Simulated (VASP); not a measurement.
Here is a VASP 6.6.1 calculation.

The input INCAR:

```
SYSTEM = SrW3
  PREC = Accurate
  ENCUT = 520
  EDIFF = 1E-6
  ISMEAR = 0
  SIGMA = 0.1
  LREAL = .FALSE.
  LASPH = .TRUE.
  NELM = 100
  ALGO = Normal
  ISIF = 2
  LWAVE = .FALSE.
  LCHARG = .FALSE.
  GGA = PE
  NBANDS = 34
```

KPOINTS

```
Automatic mesh
0
G
  12 12 10
  0 0 0
```

Contents of POSCAR:

```
SrW3
1.0
    3.9912352934      0.0000000000      0.0000000000
    0.0000000000      3.9912352934      0.0000000000
    0.0000000000      0.0000000000      4.8371201406
Sr W
1 3
Direct
    0.0000000000      0.0000000000      0.0000000000
    0.5000000000      0.5000000000      0.0000000000
    0.0000000000      0.5000000000      0.5000000000
    0.5000000000      0.0000000000      0.5000000000
```

Potentials or basis: VASP PAW PBE potentials, release 64 (Sr_sv, W_sv).

Run with:

```bash
$ cat potpaw_PBE.64/Sr_sv/POTCAR potpaw_PBE.64/W_sv/POTCAR > POTCAR
$ mpirun -np 1 vasp_std > vasp.out
```

Question: What does it give for the pressure?

Answer: 0.5 GPa.

Question: What does it give for the band gap on the k mesh?

Answer: Zero (bands 26 and 27 overlap by 1.92 eV).

Stress tensor (GPa, compression positive):
```
0.62 0.00 0.00
0.00 0.62 0.00
0.00 0.00 0.37
```

Caveat: spin-orbit coupling is left out, which moves the levels of the heavy elements.

Cost: the PBE single point behind this (4 atoms in its input) took 6.8 min on one MPI rank of Intel Xeon Platinum 8488C (Sapphire Rapids). The host was shared, so the time is rough.
